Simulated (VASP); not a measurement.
# GaO5 (P-3m1) in VASP: a series of runs, part 2 of 2

VASP 6.6.1. The steps go on from the part before.

## Step 4: Single point, PBE, collinear spin, ferromagnetic start

This run uses another cell than the first one, of 13.92 Å³/atom.

File INCAR:

```
SYSTEM = GaO5
ALGO = Normal ; EDIFF = 1E-6
ENCUT = 600 ; GGA = PE
GGA_COMPAT = .False. ; ISIF = 2
ISMEAR = 0 ; ISPIN = 2
LASPH = .True. ; LCHARG = .False.
LORBIT = 11 ; LREAL = .False.
LWAVE = .False. ; MAGMOM = 0 1 1 1 1 1
NBANDS = 34 ; NELM = 200
PREC = Accurate ; SIGMA = 0.1
```

File KPOINTS:

```
k-points
0
Gamma
  6 6 4
  0 0 0
```

File POSCAR:

```
GaO5
1.0
    3.4183422783      0.0000000000      0.0000000000
   -1.7091711391      2.9603712518      0.0000000000
    0.0000000000      0.0000000000      8.2544024473
Ga O
1 5
Direct
    0.0000000000      0.0000000000      0.5000000000
    0.3333333333      0.6666666667      0.6006282984
    0.6666666667      0.3333333333      0.3993717016
    0.5000000000      0.0000000000      0.0000000000
    0.0000000000      0.5000000000      0.0000000000
    0.5000000000      0.5000000000      0.0000000000
```

The run is started by

```bash
$ cat potpaw_PBE.64/Ga_d/POTCAR potpaw_PBE.64/O/POTCAR > POTCAR
$ mpirun -np 1 vasp_std > vasp.out
```

It took 4.7 min on 1 thread of Oxide Virtual Turin-like, shared host; peak memory 0.3 GiB.

It converged, with:

```yaml
Free_energy: -24.6770 eV
Pressure: 0.1 GPa
Largest_force: 0.036 eV/Å
Net_moment: 2.00 μB per cell
Site_moments: Ga -0.04; O +0.42, +0.29 (each value once) μB
Valence_electrons_inside_the_program's_atomic_spheres: Ga 11.29; O 4.84, 4.69 (each value once)
```

Forces on the atoms (eV/Å):
```
Ga   0.000  0.000  0.000
O    0.000  0.000  0.036
O    0.000  0.000 -0.036
O    0.000  0.000  0.000
O    0.000  0.000  0.000
O    0.000  0.000  0.000
```

Stress tensor (GPa, compression positive):
```
0.03 0.00 0.00
0.00 0.03 0.00
0.00 0.00 0.14
```

Levels at points of the mesh, in eV from the Fermi level:
Spin up:
| k point | band 19 | band 20 | band 21 | band 22 | band 23 | band 24 | band 25 | band 26 |
| --- | --- | --- | --- | --- | --- | --- | --- | --- |
| (0.00, 0.00, 0.00) | -1.53 | -1.53 | -0.90 | -0.90 | 1.64 | 3.87 | 5.40 | 5.40 |
| (0.50, 0.00, 0.00) | -1.38 | -1.34 | -1.27 | -1.18 | -1.07 | -0.80 | 4.66 | 5.08 |
| (0.00, 0.00, 0.50) | -1.53 | -1.53 | -0.90 | -0.90 | 1.71 | 3.87 | 5.40 | 5.40 |
| (0.50, 0.00, 0.50) | -1.35 | -1.35 | -1.27 | -1.18 | -1.05 | -0.82 | 4.65 | 5.08 |
Spin down:
```tsv
k point	band 18	band 19	band 20	band 21	band 22	band 23
(0.00, 0.00, 0.00)	-1.10	-1.10	-0.33	0.40	0.40	2.02
(0.50, 0.00, 0.00)	-1.07	-1.03	-0.88	-0.36	-0.34	-0.04
(0.00, 0.00, 0.50)	-1.10	-1.10	-0.42	0.40	0.40	2.13
(0.50, 0.00, 0.50)	-1.07	-1.03	-0.88	-0.35	-0.31	-0.04
```

## Step 5: Relaxation of cell and atoms, PBE, collinear spin, ferromagnetic start

File INCAR:

```
SYSTEM = GaO5
PREC = Accurate ; ENCUT = 600
EDIFF = 1E-7 ; ISMEAR = 0
SIGMA = 0.1 ; LREAL = .False.
LASPH = .True. ; NELM = 200
ALGO = Normal ; ISIF = 3
LWAVE = .False. ; LCHARG = .False.
ISPIN = 2 ; MAGMOM = 0 1 1 1 1 1
LORBIT = 11 ; GGA = PE
IBRION = 2 ; NSW = 90
EDIFFG = -0.04 ; GGA_COMPAT = .False.
NELMIN = 4
```

File KPOINTS:

```
regular mesh
0
Gamma
  6 6 4
  0 0 0
```

File POSCAR:

```
GaO5
1.0
    4.1706397600      0.0000000000      0.0000000000
   -2.0853198800      3.6118799800      0.0000000000
    0.0000000000      0.0000000000      4.2468198000
Ga O
1 5
Direct
    0.0000000000      0.0000000000      0.5000000000
    0.3333333300      0.6666666700      0.5838458000
    0.6666666700      0.3333333300      0.4161542000
    0.5000000000      0.0000000000      0.0000000000
    0.0000000000      0.5000000000      0.0000000000
    0.5000000000      0.5000000000      0.0000000000
```

The run is started by

```bash
$ cat potpaw_PBE.64/Ga_d/POTCAR potpaw_PBE.64/O/POTCAR > POTCAR
$ mpirun -np 1 vasp_std > vasp.out
```

Run time: 53 min. Hardware: 1 thread of Oxide Virtual Turin-like, shared host; peak memory 0.27 GiB.

It converged, with:

- Free energy: -23.1571 eV
- Relaxed volume: 10.17 Å³/atom
- Relaxed cell: a = 3.486 Å, b = 3.486 Å, c = 5.801 Å, α = 90.00°, β = 90.00°, γ = 120.00°
- Space group after relaxing (to 0.1 Å): P-3m1 (No. 164)
- Energy gained by relaxing: 487.8 meV/atom
- Ionic steps: 18
- Pressure after relaxing: -0.4 GPa
- Largest force after relaxing: 0.039 eV/Å
- Net moment: 0.00 μB per cell
- Valence electrons inside the program's atomic spheres: Ga 11.31; O 4.87, 4.71 (each value once)

Forces on the atoms (eV/Å):
```
Ga   0.000  0.000  0.000
O    0.000  0.000 -0.039
O    0.000  0.000  0.039
O    0.000  0.000  0.000
O    0.000  0.000  0.000
O    0.000  0.000  0.000
```

Stress tensor (GPa, compression positive):
```
-0.45  0.00  0.00
 0.00 -0.45  0.00
 0.00  0.00 -0.33
```

The path:
| step | energy change (eV) | largest force (eV/Å) | pressure (GPa) | volume (Å³) |
| --- | --- | --- | --- | --- |
| 1 | 0.0000 | 0.2316 | -7.17 | 63.97 |
| 2 | -0.9745 | 0.7115 | 0.05 | 59.49 |
| 3 | 0.3143 | 1.5912 | 79.03 | 45.51 |
| 4 | -0.9784 | 0.4335 | 5.93 | 55.86 |
| 5 | -1.3315 | 0.4142 | 28.65 | 50.71 |
| 6 | -1.5672 | 0.1440 | 31.42 | 50.86 |
| 7 | -1.6318 | 0.8270 | 36.57 | 50.95 |
| 8 | -2.1112 | 0.8348 | 25.49 | 53.49 |
| 9 | -2.7246 | 0.7023 | 1.62 | 61.15 |
| 10 | -2.7297 | 0.6830 | -0.31 | 61.96 |
| 11 | -2.7422 | 0.6700 | -0.43 | 61.94 |
| 12 | -2.7782 | 0.6169 | -0.81 | 61.91 |
| 13 | -2.8393 | 0.4157 | -1.57 | 61.84 |
| 14 | -2.8804 | 0.1406 | -2.74 | 61.71 |
| 15 | -2.8974 | 0.1552 | -1.70 | 61.31 |
| 16 | -2.9133 | 0.2186 | 0.71 | 60.44 |
| 17 | -2.9198 | 0.1663 | 0.39 | 60.61 |
| 18 | -2.9268 | 0.0387 | -0.41 | 61.04 |

Final structure:
```
Ga O
1.0
     3.48572    0.00000    0.00000
    -1.74286    3.01872    0.00000
     0.00000    0.00000    5.80125
Ga O
1 5
Direct
  0.00000 0.00000 0.50000
  0.33333 0.66667 0.61638
  0.66667 0.33333 0.38362
  0.50000 0.00000 0.00000
  0.00000 0.50000 0.00000
  0.50000 0.50000 0.00000
```

Levels at points of the mesh, in eV from the Fermi level:
Spin up:
```
           k point  band 18  band 19  band 20  band 21  band 22  band 23  band 24  band 25
(0.00, 0.00, 0.00)    -1.83    -1.83    -0.44    -0.02    -0.02     1.49     3.75     5.21
(0.50, 0.00, 0.00)    -1.27    -1.25    -1.02    -0.99    -0.52    -0.27     0.29     4.63
(0.00, 0.00, 0.50)    -1.68    -1.68    -1.43     0.01     0.01     2.13     3.75     5.21
(0.50, 0.00, 0.50)    -1.29    -1.06    -1.03    -0.58    -0.33    -0.19     0.04     4.58
```
Spin down:
| k point | band 19 | band 20 | band 21 | band 22 | band 23 | band 24 |
| --- | --- | --- | --- | --- | --- | --- |
| (0.00, 0.00, 0.00) | -1.83 | -0.44 | -0.02 | -0.02 | 1.49 | 3.75 |
| (0.50, 0.00, 0.00) | -1.25 | -1.02 | -0.99 | -0.52 | -0.27 | 0.29 |
| (0.00, 0.00, 0.50) | -1.68 | -1.43 | 0.01 | 0.01 | 2.13 | 3.75 |
| (0.50, 0.00, 0.50) | -1.06 | -1.03 | -0.58 | -0.33 | -0.19 | 0.04 |

Caveat: the k points lie up to 0.35 Å⁻¹ apart in the final cell; a cell axis changed by over 15 % at a fixed basis, so the end point is rough.

## Step 6: Overview

| task | spin | cell | gap on the mesh (eV) | pressure (GPa) | moment (μB) | largest force (eV/Å) |
| --- | --- | --- | --- | --- | --- | --- |
| single point | off | a = 4.171, b = 4.171, c = 4.247 Å, angles 90.0, 90.0, 120.0°, 6 atoms, atomic positions A | none | -10.5 | - | 1.19 |
| single point | collinear, ferromagnetic start | a = 4.171, b = 4.171, c = 4.247 Å, angles 90.0, 90.0, 120.0°, 6 atoms, atomic positions A | none | -7.2 | 3.75 | 0.23 |
| single point | collinear, ferromagnetic start | a = 3.418, b = 3.418, c = 8.254 Å, angles 90.0, 90.0, 120.0°, 6 atoms, atomic positions B | none | 0.1 | 2.00 | 0.04 |
| relaxation of cell and atoms | collinear, ferromagnetic start | relaxed from a = 4.171, b = 4.171, c = 4.247 Å, angles 90.0, 90.0, 120.0°, 6 atoms, atomic positions A | none | -0.4 | 0.00 | 0.04 |

Alike in all rows: level PBE; potentials or basis VASP PAW PBE potentials, release 64 (Ga_d, O); k mesh 6 × 6 × 4; cutoff (eV) 600; smearing gaussian 0.1 eV.

Caveats: some runs use coarse meshes; an odd number of electrons without spin polarisation forces a metal (at least some runs); a magnetic or distorted state may lie lower (at least some runs); a cell axis changed by over 15 % at a fixed basis, so the end point is rough (at least some runs).

Absolute energies hang on the potentials; compare differences alone.
